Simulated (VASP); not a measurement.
# Co (P-1) in VASP: single point with PBEsol

Aim: the single point of Co with PBEsol.

Program: VASP 6.6.1. These are calculated values, not measurements. Logs are shortened: lines on timing, memory, paths and dates and some standing lists are left out, and cuts for length are marked.

### 1 The cell of the first run

The typed cell holds 1 atom: a = 2.425 Å, b = 2.437 Å, c = 2.401 Å, α = 107.69°, β = 110.08°, γ = 109.82°.

### 2 Single point, PBEsol, collinear spin, ferromagnetic start

POSCAR reads:

```
Co
1.0
   -1.4145745000      1.3929095500      1.3921574700
    1.4429802800     -1.3751271500      1.4027808400
    1.4112696000      1.3718222500     -1.3743750600
Co
1
Direct
    0.0000000000      0.0000000000      0.0000000000
```

INCAR.step1 reads:

```
SYSTEM = Co
PREC = Accurate
ENCUT = 510
EDIFF = 1E-6
ISMEAR = -1
SIGMA = 0.05
LREAL = .FALSE.
LASPH = .TRUE.
NELM = 200
ALGO = Normal
ISIF = 2
LWAVE = .FALSE.
LCHARG = .TRUE.
ISPIN = 2
MAGMOM = 2
LMAXMIX = 4
GGA = PS
NBANDS = 18
GGA_COMPAT = .FALSE.
NEDOS = 2001
LORBIT = 11
```

KPOINTS.step1 reads:

```
Automatic mesh
0
G
  8 7 8
  0 0 0
```

INCAR.step2 reads:

```
SYSTEM = Co
PREC = Accurate
ENCUT = 510
EDIFF = 1E-6
ISMEAR = -5
SIGMA = 0.05
LREAL = .FALSE.
LASPH = .TRUE.
NELM = 200
ALGO = Normal
ISIF = 2
LWAVE = .FALSE.
LCHARG = .FALSE.
ISPIN = 2
MAGMOM = 2
LORBIT = 11
LMAXMIX = 4
GGA = PS
NEDOS = 2001
ICHARG = 11
GGA_COMPAT = .FALSE.
```

KPOINTS.step2 reads:

```
Automatic mesh
0
G
  12 11 12
  0 0 0
```

Potentials or basis: VASP PAW PBE potentials, release 64 (Co_sv).

Started as:

```console
$ cat potpaw_PBE.64/Co_sv/POTCAR > POTCAR
$ cp INCAR.step1 INCAR
$ cp KPOINTS.step1 KPOINTS
$ mpirun -np 1 vasp_std > vasp.out
$ cp INCAR.step2 INCAR
$ cp KPOINTS.step2 KPOINTS
$ mpirun -np 1 vasp_std > vasp.out
```

OUTCAR:

```text
SYSTEM = Co
   PREC = Accurate
   ENCUT = 510
   EDIFF = 1E-6
   ISMEAR = -5
   LREAL = .FALSE.
   LASPH = .TRUE.
   NELM = 200
   ISIF = 2
   ISPIN = 2
   LORBIT = 11
   GGA = PS
   ICHARG = 11

 ion  position               nearest neighbor table
   1  0.000  0.000  0.000-

  LATTYP: Found a triclinic cell.
 ALAT       =     6.1639271409
 B/A-ratio  =     0.6337387412
 C/A-ratio  =     0.3933743782
 COS(alpha) =     0.0005142480
 COS(beta)  =     0.2599597309
 COS(gamma) =     0.9471042428

  Lattice vectors:

 A1 = (  -0.0350155800,   5.5116812000,  -2.7593734900)
 A2 = (  -0.0317106800,   2.7469494000,  -2.7771559000)
 A3 = (  -1.4145745000,   1.3929095500,   1.3921574700)

Analysis of symmetry for initial positions (statically):
=====================================================================
 Subroutine PRICEL returns:
 Original cell was already a primitive cell.

 Routine SETGRP: Setting up the symmetry group for a
 triclinic supercell.

 Subroutine GETGRP returns: Found  2 space group operations
 (whereof  2 operations were pure point group operations)
 out of a pool of  2 trial point group operations.

The static configuration has the point symmetry S_2 .

Analysis of symmetry for dynamics (positions and initial velocities):
=====================================================================
 Subroutine PRICEL returns:
 Original cell was already a primitive cell.

 Routine SETGRP: Setting up the symmetry group for a
 triclinic supercell.

 Subroutine GETGRP returns: Found  2 space group operations
 (whereof  2 operations were pure point group operations)
 out of a pool of  2 trial point group operations.

The dynamic configuration has the point symmetry S_2 .

Analysis of structural, dynamic, and magnetic symmetry:
=====================================================================
 Subroutine PRICEL returns:
 Original cell was already a primitive cell.

 Routine SETGRP: Setting up the symmetry group for a
 triclinic supercell.

 Subroutine GETGRP returns: Found  2 space group operations
 (whereof  2 operations were pure point group operations)
 out of a pool of  2 trial point group operations.

The overall configuration has the point symmetry S_2 .

 Subroutine INISYM returns: Found  2 space group operations
 (whereof  2 operations are pure point group operations),
 and found     1 'primitive' translations

----------------------------------------------------------------------------------------

                                     Primitive cell

[... 126 lines left out ...]
 NGX is ok and might be reduce to    18

 number of electron      16.9999962 magnetization       1.8058560

 Free energy of the ion-electron system (eV)
  ---------------------------------------------------
  ext. energy  EPLUGINS =         0.00000000
  ---------------------------------------------------
  free energy    TOTEN  =        -7.68044987 eV

  energy without entropy =       -7.68044987  energy(sigma->0) =       -7.68044987

 E-fermi :  11.9496     XC(G=0): -14.0024

 val. band max:       12.0773196376   @ k =   0.5000   0.3636   0.5000
 cond. band min:      11.6918255546   @ k =  -0.4167   0.0909   0.4167
 fundamental gap:     -0.3854940830
 Fermi energy:        11.9496126712

 spin component 1

 k-point     1 :       0.0000    0.0000    0.0000
  band No.  band energies     occupation
      1     -84.3104      1.00000
      2     -47.5374      1.00000
      3     -47.4911      1.00000
      4     -47.4714      1.00000
      5       2.6026      1.00000
      6       8.7287      1.00000
      7       8.8258      1.00000
      8       9.0050      1.00000
      9       9.9212      1.00000
     10      10.0023      1.00000
     11      36.3507      0.00000
     12      37.0309      0.00000
     13      37.3280      0.00000
[... 356 lines left out ...]
      2     -47.7418      1.00000
      3     -47.6447      1.00000
      4     -47.5175      1.00000
      5       6.9147      1.00000
      6       7.8734      1.00000
      7       8.8890      1.00000
      8      10.0309      1.00000
      9      10.4585      1.00000
     10      13.3698     -0.05992
     11      20.1564      0.00000
     12      24.2880      0.00000
     13      31.1290      0.00000

 [... further k-points ...]

 spin component 2

 k-point     1 :       0.0000    0.0000    0.0000
  band No.  band energies     occupation
      1     -82.0795      1.00000
      2     -45.3310      1.00000
      3     -45.3113      1.00000
      4     -45.2990      1.00000
      5       2.7331      1.00000
      6      10.3260      1.00000
      7      10.4500      1.00000
      8      10.6594      1.00000
      9      12.1613      0.00000
     10      12.3502      0.00000
     11      36.2084      0.00000
     12      36.8993      0.00000
     13      37.2061      0.00000
[... 356 lines left out ...]
      2     -45.5901      1.00000
      3     -45.4556      1.00000
      4     -45.3389      1.00000
      5       7.9758      1.00000
      6       9.2823      1.00000
      7      10.0698      1.00000
      8      12.1747      0.01565
      9      12.5942      0.00000
     10      14.6301      0.00000
     11      20.9837      0.00000
     12      24.7937      0.00000
     13      31.4863      0.00000

 [... further k-points ...]

------------------------ aborting loop because EDIFF is reached ----------------------------------------

  FORCE on cell =-STRESS in cart. coord.  units (eV):
  Direction    XX          YY          ZZ          XY          YZ          ZX
  --------------------------------------------------------------------------------------
  -------------------------------------------------------------------------------------
  Total       -0.2482114     -0.2511917     -0.3786729      0.0087966     -0.1725985     -0.0092998
  in kB      -36.0667839    -36.4998469    -55.0237145      1.2782064    -25.0797229     -1.3513194
  external PRESSURE =     -42.5301151 kB  Pullay stress =       0.0000000 kB

 VOLUME and BASIS-vectors are now :
 -----------------------------------------------------------------------------
  energy-cutoff  :      510.00
  volume of cell :       11.03
      direct lattice vectors                 reciprocal lattice vectors
    -1.414574500  1.392909550  1.392157470    -0.003122163  0.359408250  0.355534697
     1.442980280 -1.375127150  1.402780840     0.346826794 -0.001864074  0.354276607
     1.411269600  1.371822250 -1.374375060     0.350832501  0.362155868 -0.005869779

 POSITION                                       TOTAL-FORCE (eV/Angst)
 -----------------------------------------------------------------------------------
      0.00000      0.00000      0.00000         0.000000      0.000000      0.000000
 -----------------------------------------------------------------------------------
    total drift:                                0.000000     -0.000000      0.000000

  FREE ENERGIE OF THE ION-ELECTRON SYSTEM (eV)
  ---------------------------------------------------
  free  energy   TOTEN  =        -7.6804498654 eV

  energy  without entropy=       -7.6804498654  energy(sigma->0) =       -7.68044987

 total charge

# of ion       s       p       d       tot
------------------------------------------
    1        2.244   6.116   6.666  15.026

 magnetization (x)

# of ion       s       p       d       tot
------------------------------------------
    1        0.001  -0.012   1.788   1.778
```

OUTCAR.step1:

```text
SYSTEM = Co
   PREC = Accurate
   ENCUT = 510
   EDIFF = 1E-6
   ISMEAR = -1
   LREAL = .FALSE.
   LASPH = .TRUE.
   NELM = 200
   ISIF = 2
   ISPIN = 2
   GGA = PS
   LORBIT = 11
[... 1250 lines left out ...]
    total drift:                                0.000000     -0.000000      0.000000

  FREE ENERGIE OF THE ION-ELECTRON SYSTEM (eV)
  ---------------------------------------------------
  free  energy   TOTEN  =        -7.6900609609 eV

  energy  without entropy=       -7.6779925700  energy(sigma->0) =       -7.68402677

 total charge

# of ion       s       p       d       tot
------------------------------------------
    1        2.246   6.119   6.653  15.018

 magnetization (x)

# of ion       s       p       d       tot
------------------------------------------
    1        0.003  -0.009   1.847   1.841
```

Run time: 5.5 min. Hardware: 1 thread of AMD EPYC 7R43 (Zen 3), shared host; peak memory 0.25 GiB.

Results:

```yaml
Net_moment: 1.81 μB per cell
Site_moments: Co +1.78 μB
Valence_electrons_inside_the_program's_atomic_spheres: Co 15.03
```

Levels at points of the mesh, in eV from the Fermi level:
Spin up:
| k point | band 6 | band 7 | band 8 | band 9 | band 10 | band 11 | band 12 | band 13 |
| --- | --- | --- | --- | --- | --- | --- | --- | --- |
| (0.00, 0.00, 0.00) | -3.22 | -3.12 | -2.94 | -2.03 | -1.95 | 24.40 | 25.08 | 25.38 |
| (0.50, 0.00, 0.00) | -4.22 | -1.85 | -1.70 | -0.65 | -0.21 | 6.28 | 17.66 | 19.17 |
| (0.00, 0.00, 0.50) | -4.06 | -2.02 | -1.76 | -0.64 | -0.26 | 6.23 | 18.12 | 19.56 |
| (0.50, 0.00, 0.50) | -3.94 | -2.06 | -1.89 | -0.62 | -0.21 | 6.31 | 18.22 | 19.73 |
Spin down:
```
           k point  band 6  band 7  band 8  band 9  band 10  band 11
(0.00, 0.00, 0.00)   -1.62   -1.50   -1.29    0.21     0.40    24.26
(0.50, 0.00, 0.00)   -2.78   -0.13    0.35    0.60     1.23     7.39
(0.00, 0.00, 0.50)   -2.59   -0.17    0.14    0.53     1.24     7.34
(0.50, 0.00, 0.50)   -2.45   -0.11    0.05    0.44     1.27     7.40
```

Caveat: the k points lie up to 0.43 Å⁻¹ apart; the PAW data sets were made with another functional, which shifts forces and pressure a little.
